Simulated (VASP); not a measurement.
Runs of VASP 6.6.1 on PbF2. The structure is that of space group Fm-3m (No. 225), or close to it. The cells are those of the table. 

| task | cell | cutoff (eV) | gap on the mesh (eV) | pressure (GPa) |
| --- | --- | --- | --- | --- |
| single point | a = 4.179, b = 4.179, c = 4.200 Å, angles 59.8, 59.8, 60.3°, 3 atoms | 600 | 4.22 | (a) |
| single point | a = 4.158, b = 4.158, c = 4.200 Å, angles 59.7, 59.7, 60.7°, 3 atoms | 600 | 4.17 | -3.6 |
| electric field gradients | a = 4.158, b = 4.158, c = 4.200 Å, angles 59.7, 59.7, 60.7°, 3 atoms | 520 | 4.17 | -3.6 |
| electric field gradients | a = 4.221, b = 4.221, c = 4.200 Å, angles 60.2, 60.2, 59.7°, 3 atoms | 520 | 4.23 | -5.6 |

Alike in all rows: level LDA; potentials or basis VASP PAW LDA potentials, release 64 (Pb_d, F); no spin polarisation; k mesh 7 × 7 × 7; smearing fermi-dirac 0.03 eV.

Q: Fill in the values left out.

A: (a) -4.3.

Caveats: the cell stands under tension; spin-orbit coupling is left out, which moves the levels of the heavy elements.

A k mesh can miss the band edges, and the runs leave out spin-orbit coupling on Pb.

Time and hardware: 4 timed runs behind this (inputs of 3 atoms) needed 23 to 67 s of wall time each, on one MPI rank of Intel Xeon (Emerald Rapids) or Intel Xeon 8481C. Launch command: `mpirun -np 1 vasp_std > vasp.out`. The hosts were shared with other jobs, which can slow a run.
